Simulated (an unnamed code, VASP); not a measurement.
## One calculation of Pt, two programs

```
Pt
1.0
     2.85240    0.00000    0.00000
    -1.42620    2.47025    0.00000
     0.00000    0.00000    4.47160
Pt
2
Cartesian
  1.4262 0.8234 3.3537
  0.0000 1.6468 1.1179
```

Alike in both runs: task single point; functional PBEsol; k mesh 18 × 18 × 10; occupations gaussian, width 0.15 eV; no spin polarisation.

|  | VASP | unnamed code |
| --- | --- | --- |
| version | VASP 6.6.1 | unnamed code |
| potentials or method | VASP PAW PBE potentials, release 64 (Pt) | scalar-relativistic, plane waves, PAW |
| plane-wave cutoff (eV) | 520 | 420 |
| valence electrons in the cell | 20 | 36 |

The unnamed code gave:

* gap on the k mesh at the Fermi level (eV): none
* pressure (GPa): -9.4
* traceless stress, the component that is largest in VASP (GPa): 6.20

**Question.** What did VASP give for the same quantities?

**Answer.** gap on the k mesh at the Fermi level (eV): none; pressure (GPa): -9.8; traceless stress, the component that is largest in VASP (GPa): 6.19.

VASP's potentials were made for PBE, not for PBEsol. A gap of «none» marks a metal or a gap that the smearing closes. The functional is the same, so the differences come from potentials, cutoffs and numerics. VASP's potentials hold 20 valence electrons a cell and the unnamed code's 36, so a difference there can come from the potentials and not from the codes.

Neither program's run includes spin-orbit coupling.

Run times:

|  | VASP | unnamed code |
| --- | --- | --- |
| wall time | not given | 11 s |
| run on | 1 core | 1 thread |
| processor | Intel Xeon 6975P-C (Granite Rapids) | Arm Neoverse N1 |
| launch command | `mpirun -np 1 vasp_std > vasp.out` | `dft run input.yaml --threads 1 --pin off --max-ram 2048MiB --backend cpu --events-out ev --progress --plain --runs-dir out` |

Each time is that of a single run on a host shared with other jobs, which can slow it. A time includes anything else that the run computed. The unnamed code was a development build. These times show the scale of the cost.
